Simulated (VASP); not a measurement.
# TePdS in VASP: a series of runs

TePdS is run at these levels: PBE+D3(BJ); tasks: single point.

All numbers are computed with VASP 6.6.1; they aren't measurements. Logs are shortened: lines on timing, memory, paths and dates and some standing lists are left out, and cuts for length are marked.

## 1. The cell of the first run

The cell holds a slab with vacuum, 3 atoms: a = 3.744 Å, b = 3.744 Å, c = 32.000 Å, α = 90.00°, β = 90.00°, γ = 120.00°.

## 2. Single point, PBE+D3(BJ)

Contents of INCAR:

```
ALGO     = Normal         # electronic algorithm
DIPOL    = 0.5 0.5 0.500
EDIFF    = 1E-6           # SCF threshold, eV
ENCUT    = 400            # plane-wave cutoff, eV
GGA      = PE             # functional
GGA_COMPAT= F            
IDIPOL   = 3            
ISIF     = 2              # what is computed and relaxed
ISMEAR   = 0              # smearing method
IVDW     = 12             # dispersion correction
LASPH    = T              # aspherical terms in the spheres
LCHARG   = F              # write CHGCAR
LDIPOL   = T            
LREAL    = F              # projectors in reciprocal space
LWAVE    = F              # write WAVECAR
NBANDS   = 18             # bands
NELM     = 120            # most SCF steps
NELMDL   = -8           
PREC     = Accurate       # precision mode
SIGMA    = 0.02           # smearing width, eV
```

Contents of KPOINTS:

```
k-points
0
Gamma
  12 12 1
```

Contents of POSCAR:

```
TePdS
1.0
    3.7442158180      0.0000000000      0.0000000000
   -1.8721079090      3.2425860157      0.0000000000
    0.0000000000      0.0000000000     32.0000000000
Pd S Te
1 1 1
Direct
    0.0000000000      0.0000000000      0.5030228930
    0.3333333333      0.6666666667      0.5402031510
    0.6666666667      0.3333333333      0.4567739559
```

Potentials or basis: VASP PAW PBE potentials, release 64 (Pd, S, Te).

On the command line:

```bash
$ cat potpaw_PBE.64/Pd/POTCAR potpaw_PBE.64/S/POTCAR potpaw_PBE.64/Te/POTCAR > POTCAR
$ mpirun -np 1 vasp_std > vasp.out
```

OUTCAR:

```text
EDIFF = 1E-6
   ENCUT = 400
   GGA = PE
   ISIF = 2
   ISMEAR = 0
   IVDW = 12
   LASPH = T
   LREAL = F
   NELM = 120
   NELMDL = -8
   PREC = Accurate
 IVDW          = 12

 ion  position               nearest neighbor table
   1  0.000  0.000  0.503-   2 2.47   2 2.47   2 2.47   3 2.62   3 2.62   3 2.62
   2  0.333  0.667  0.540-   1 2.47   1 2.47   1 2.47
   3  0.667  0.333  0.457-   1 2.62   1 2.62   1 2.62

  LATTYP: Found a hexagonal cell.
 ALAT       =     3.7442158180
 C/A-ratio  =     8.5465158942

  Lattice vectors:

 A1 = (   3.7442158180,   0.0000000000,   0.0000000000)
 A2 = (  -1.8721079090,   3.2425860157,   0.0000000000)
 A3 = (   0.0000000000,   0.0000000000,  32.0000000000)

Analysis of symmetry for initial positions (statically):
=====================================================================
 Subroutine PRICEL returns:
 Original cell was already a primitive cell.

 Routine SETGRP: Setting up the symmetry group for a
 hexagonal supercell.

 Subroutine GETGRP returns: Found  6 space group operations
 (whereof  6 operations were pure point group operations)
 out of a pool of 24 trial point group operations.

The static configuration has the point symmetry C_3v.

Analysis of symmetry for dynamics (positions and initial velocities):
=====================================================================
 Subroutine PRICEL returns:
 Original cell was already a primitive cell.

 Routine SETGRP: Setting up the symmetry group for a
 hexagonal supercell.

 Subroutine GETGRP returns: Found  6 space group operations
 (whereof  6 operations were pure point group operations)
 out of a pool of 24 trial point group operations.

The dynamic configuration has the point symmetry C_3v.

 Subroutine INISYM returns: Found  6 space group operations
 (whereof  6 operations are pure point group operations),
 and found     1 'primitive' translations

----------------------------------------------------------------------------------------

                                     Primitive cell

  volume of cell :     388.5101

  direct lattice vectors                    reciprocal lattice vectors
     3.744215818  0.000000000  0.000000000     0.267078622  0.154197914  0.000000000
    -1.872107909  3.242586016  0.000000000     0.000000000  0.308395828  0.000000000
     0.000000000  0.000000000 32.000000000     0.000000000  0.000000000  0.031250000

  length of vectors
     3.744215818  3.744215818 32.000000000     0.308395828  0.308395828  0.031250000

  position of ions in fractional coordinates (direct lattice)
     0.000000000  0.000000000  0.503022893
     0.333333333  0.666666667  0.540203151
     0.666666667  0.333333333  0.456773956

  ion indices of the primitive-cell ions
   primitive index   ion index
                 1           1
                 2           2
                 3           3

----------------------------------------------------------------------------------------

 KPOINTS: k-points

Automatic generation of k-mesh.
 Grid dimensions read from file:
 generate k-points for:   12   12    1

 Generating k-lattice:

  Cartesian coordinates                     Fractional coordinates (reciprocal lattice)
     0.022256552  0.012849826  0.000000000     0.083333333  0.000000000  0.000000000
     0.000000000  0.025699652  0.000000000     0.000000000  0.083333333  0.000000000
     0.000000000  0.000000000  0.031250000     0.000000000  0.000000000  1.000000000

  Length of vectors
     0.025699652  0.025699652  0.031250000

  Shift w.r.t. Gamma in fractional coordinates (k-lattice)
     0.000000000  0.000000000  0.000000000

 Subroutine IBZKPT returns following result:
 ===========================================

 Found     19 irreducible k-points:

 Following reciprocal coordinates:
            Coordinates               Weight
  0.000000  0.000000  0.000000      1.000000
  0.083333  0.000000  0.000000      6.000000
  0.166667 -0.000000  0.000000      6.000000
  0.250000 -0.000000  0.000000      6.000000
  0.333333 -0.000000  0.000000      6.000000
  0.416667  0.000000  0.000000      6.000000
[... 11 lines left out ...]
  0.333333  0.250000  0.000000     12.000000
  0.333333  0.333333  0.000000      2.000000
   k-points           NKPTS =     19   k-points in BZ     NKDIM =     19   number of bands    NBANDS=     18
   number of dos      NEDOS =    301   number of ions     NIONS =      3
   total plane-waves  NPLWV = 120960
   dimension x,y,z NGX =    24 NGY =   24 NGZ =  210
   dimension x,y,z NGXF=    48 NGYF=   48 NGZF=  420
   ions per type =               1   1   1
   NGX,Y,Z   is equivalent  to a cutoff of  10.66, 10.66, 10.91 a.u.
   NGXF,Y,Z  is equivalent  to a cutoff of  21.31, 21.31, 21.82 a.u.
 SYSTEM =  unknown system
   PREC   = accura    normal or accurate (medium, high low for compatibility)
   ISTART =      0    job   : 0-new  1-cont  2-samecut
   ICHARG =      2    charge: 1-file 2-atom 10-const
   ISPIN  =      1    spin polarized calculation?
   LNONCOLLINEAR =      F non collinear calculations
   LSORBIT =      F    spin-orbit coupling
   LASPH  =      T    aspherical Exc in radial PAW
   ENCUT  =  400.0 eV  29.40 Ry    5.42 a.u.   6.11  6.11 52.18*2*pi/ulx,y,z
   NELM   =    120;   NELMIN=  2; NELMDL= -8     # of ELM steps
   EDIFF  = 0.1E-05   stopping-criterion for ELM
   LREAL  =      F    real-space projection
   EDIFFG = 0.1E-04   stopping-criterion for IOM
   NSW    =      0    number of steps for IOM
   IBRION =     -1    ionic relax: 0-MD 1-quasi-New 2-CG
   NFREE  =      0    steps in history (QN), initial steepest desc. (CG)
   ISIF   =      2    stress and relaxation
   ISYM   =      2    0-nonsym 1-usesym 2-fastsym
   POTIM  = 0.5000    time-step for ionic-motion
   TEBEG  =    0.0;   TEEND  =   0.0 temperature during run
   PSTRESS=    0.0 pullay stress
   NELECT =      22.0000    total number of electrons
   NUPDOWN=      -1.0000    fix difference up-down
   EMIN   =  10.00;   EMAX   =-10.00  energy-range for DOS
   EFERMI =   0.00;   METHOD = LEGACY
   ISMEAR =     0;   SIGMA  =   0.02  broadening in eV -4-tet -1-fermi 0-gaus
   EFERMI_NEDOS =   21; number of points for ismear=-14 and -15
   IALGO  =     38    algorithm
   IMIX   =      4    mixing-type and parameters
     AMIX     =   0.40;   BMIX     =  1.00
     AMIX_MAG =   1.60;   BMIX_MAG =  1.00
  volume/ion in A,a.u.               =     129.50       873.93
  Fermi-wavevector in a.u.,A,eV,Ry     =   0.628659  1.187993  5.377183  0.395212
  Thomas-Fermi vector in A             =   1.690680
   LORBIT       =      0    0 simple, 1 ext, 2 COOP (PROOUT), +10 PAW based schemes
   GGA     = PE    functional components
   LHFCALC =     F    Hartree Fock is set to
   AEXX    =    0.0000 exact exchange contribution
   IVDW    =    12    specifies the selected vdW correction
   LEPSILON=     F    determine dielectric tensor
   LRPA    =     F    only Hartree local field effects (RPA)
 non-spin polarized calculation
 Gauss-broadening in eV      SIGMA  =   0.02
  energy-cutoff  :      400.00
  volume of cell :      388.51
 maximum number of plane-waves:      7110
   NGX = 13   NGY = 13   NGZ =105

 number of electron      21.9999996 magnetization

 dipolmoment           0.000000      0.000000      0.099696 electrons x Angstroem

 Free energy of the ion-electron system (eV)
  ---------------------------------------------------
  ext. energy  EPLUGINS =         0.00000000
  ---------------------------------------------------
  free energy    TOTEN  =       -12.90982866 eV

  energy without entropy =      -12.90982866  energy(sigma->0) =      -12.90982866

 E-fermi :  -3.1730     XC(G=0):  -2.1572

 val. band max:       -3.2768636284   @ k =   0.0000   0.0000   0.0000
 cond. band min:      -2.9786485142   @ k =   0.3333   0.3333   0.0000
 fundamental gap:      0.2982151142
 Fermi energy:        -3.1729878855

 k-point     1 :       0.0000    0.0000    0.0000
  band No.  band energies     occupation
      1     -16.4916      2.00000
      2     -14.8017      2.00000
      3      -8.3257      2.00000
      4      -8.3257      2.00000
      5      -8.3067      2.00000
      6      -6.6040      2.00000
[... 10 lines left out ...]
     17       2.2351      0.00000
     18       2.3418      0.00000

 k-point     2 :       0.0833    0.0000    0.0000
  band No.  band energies     occupation
      1     -16.4233      2.00000
      2     -14.7869      2.00000
      3      -8.4053      2.00000
      4      -8.2887      2.00000
      5      -8.1798      2.00000
      6      -6.6628      2.00000
[... 10 lines left out ...]
     17       2.3968      0.00000
     18       2.5373      0.00000

 k-point     3 :       0.1667   -0.0000    0.0000
  band No.  band energies     occupation
      1     -16.2291      2.00000
      2     -14.7437      2.00000
      3      -8.4519      2.00000
      4      -8.1905      2.00000
      5      -7.9769      2.00000
      6      -6.8694      2.00000
[... 10 lines left out ...]
     17       2.6344      0.00000
     18       2.8540      0.00000

 k-point     4 :       0.2500   -0.0000    0.0000
  band No.  band energies     occupation
      1     -15.9460      2.00000
      2     -14.6722      2.00000
      3      -8.4375      2.00000
      4      -8.0718      2.00000
      5      -7.7733      2.00000
      6      -7.2337      2.00000
[... 10 lines left out ...]
     17       2.9897      0.00000
     18       3.0934      0.00000

 k-point     5 :       0.3333   -0.0000    0.0000
  band No.  band energies     occupation
      1     -15.6470      2.00000
      2     -14.5675      2.00000
      3      -8.4930      2.00000
      4      -7.9897      2.00000
      5      -7.9250      2.00000
      6      -7.2105      2.00000
[... 10 lines left out ...]
     17       3.1306      0.00000
     18       3.6964      0.00000

 k-point     6 :       0.4167    0.0000    0.0000
  band No.  band energies     occupation
      1     -15.4302      2.00000
      2     -14.4416      2.00000
      3      -8.9011      2.00000
      4      -7.9625      2.00000
      5      -7.7860      2.00000
      6      -7.0043      2.00000
[... 202 lines left out ...]
 k-point    16 :       0.4167    0.1667    0.0000
  band No.  band energies     occupation
      1     -15.3205      2.00000
      2     -14.2980      2.00000
      3      -8.8770      2.00000
      4      -8.0846      2.00000
      5      -7.4517      2.00000
      6      -7.0111      2.00000
[... 10 lines left out ...]
     17       4.3367      0.00000
     18       4.5891      0.00000

 k-point    17 :       0.2500    0.2500    0.0000
  band No.  band energies     occupation
      1     -15.3847      2.00000
      2     -14.3632      2.00000
      3      -8.5262      2.00000
      4      -8.0759      2.00000
      5      -7.4947      2.00000
      6      -7.3996      2.00000
[... 10 lines left out ...]
     17       4.2001      0.00000
     18       4.7024      0.00000

 k-point    18 :       0.3333    0.2500    0.0000
  band No.  band energies     occupation
      1     -15.3026      2.00000
      2     -14.2483      2.00000
      3      -8.6186      2.00000
      4      -8.0976      2.00000
      5      -7.6235      2.00000
      6      -7.1783      2.00000
[... 10 lines left out ...]
     17       4.8045      0.00000
     18       5.0486      0.00000

 k-point    19 :       0.3333    0.3333    0.0000
  band No.  band energies     occupation
      1     -15.2791      2.00000
      2     -14.1977      2.00000
      3      -8.4796      2.00000
      4      -8.0284      2.00000
      5      -7.9737      2.00000
      6      -7.0620      2.00000
[... 10 lines left out ...]
     17       5.2334      0.00000
     18       5.4576      0.00000

------------------------ aborting loop because EDIFF is reached ----------------------------------------

 vacuum level on the upper side and lower side of the slab       (xc-potential included)         0.635        -0.807

 Edisp (eV)   -0.89148

 E8    (eV) :    -0.4073

  FORCE on cell =-STRESS in cart. coord.  units (eV):
  Direction    XX          YY          ZZ          XY          YZ          ZX
  --------------------------------------------------------------------------------------
  -------------------------------------------------------------------------------------
  Total      -0.12824    -0.12824    -0.11460     0.00000     0.00000     0.00000
  in kB      -0.52885    -0.52885    -0.47260     0.00000     0.00000     0.00000
  external pressure =       -0.51 kB  Pullay stress =        0.00 kB

 VOLUME and BASIS-vectors are now :
 -----------------------------------------------------------------------------
  energy-cutoff  :      400.00
  volume of cell :      388.51
      direct lattice vectors                 reciprocal lattice vectors
     3.744215818  0.000000000  0.000000000     0.267078622  0.154197914  0.000000000
    -1.872107909  3.242586016  0.000000000     0.000000000  0.308395828  0.000000000
     0.000000000  0.000000000 32.000000000     0.000000000  0.000000000  0.031250000

 POSITION                                       TOTAL-FORCE (eV/Angst)
 -----------------------------------------------------------------------------------
      0.00000      0.00000     16.09673        -0.000000     -0.000000     -0.000298
     -0.00000      2.16172     17.28650         0.000000      0.000000     -0.021229
      1.87211      1.08086     14.61677        -0.000000     -0.000000      0.021526
 -----------------------------------------------------------------------------------
    total drift:                               -0.000000     -0.000000     -0.000122

  FREE ENERGIE OF THE ION-ELECTRON SYSTEM (eV)
  ---------------------------------------------------
  free  energy   TOTEN  =       -13.8013077350 eV

  energy  without entropy=      -13.8013077350  energy(sigma->0) =      -13.80130774

 vacuum level on the upper side and lower side of the slab         2.757         1.276
```

Run time: 2 min. Hardware: 1 thread of Intel Xeon 8481C, shared host; peak memory 0.38 GiB.

What came out:

- Free energy: -13.8013 eV
- Largest force: 0.022 eV/Å
- Band gap on the k mesh: 0.30 eV (least direct gap 0.99 eV)
- Dispersion energy per atom: -0.297 eV

Forces in eV/Å, atoms in the order of the input:
```
Pd   0.000  0.000  0.000
S    0.000  0.000 -0.021
Te   0.000  0.000  0.022
```

Caveat: spin-orbit coupling is left out, which moves the levels of the heavy elements.

(Part 1 of 2 ends here.)
